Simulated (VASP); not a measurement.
CaLa3, 4 atoms in the cell. The structure is cubic, space group Fm-3m (No. 225). Conventional cell: a = 8.123 Å, b = 8.123 Å, c = 8.123 Å, α = 90.00°, β = 90.00°, γ = 90.00°. Ca (site symmetry m-3m) has 14 La at 3.52 to 4.06 Å within 4.6 Å. Within 4.6 Å of La (site symmetry -43m) lie 4 Ca at 3.52 Å and 10 La at 3.52 to 4.06 Å. Within 4.6 Å of La (site symmetry m-3m) lie 8 La at 3.52 Å and 6 Ca at 4.06 Å. The cell was generated, and may not be a known phase.

- Program: VASP 6.6.1
- Task: single point
- Functional: PBE
- Potentials or basis: VASP PAW PBE potentials, release 64 (Ca_sv, La)
- Cutoff: 530 eV
- k mesh: 4 × 4 × 4
- Occupations: gaussian, width 0.1 eV
- Spin: no spin polarisation
- Dipole correction: no
- Second try: not_converged
- Further INCAR settings: ALGO = All; EDIFF = 1e-06; NBANDS = 30

Potentials or basis: VASP PAW PBE potentials, release 64 (Ca_sv, La).

The run is started by

```bash
$ cat potpaw_PBE.64/Ca_sv/POTCAR potpaw_PBE.64/La/POTCAR > POTCAR
$ mpirun -np 4 vasp_std > vasp.out
```

Hardware: 4 MPI ranks on AMD EPYC 7R43 64-Core Processor (Zen 3), with other jobs on the host.

Q: How long does it take, and how much memory?

A: It took 120 s on 4 MPI ranks on AMD EPYC 7R43 64-Core Processor (Zen 3) (shared host), peak memory 0.33 GiB a rank. Counts: scf iterations 39, k points 8.
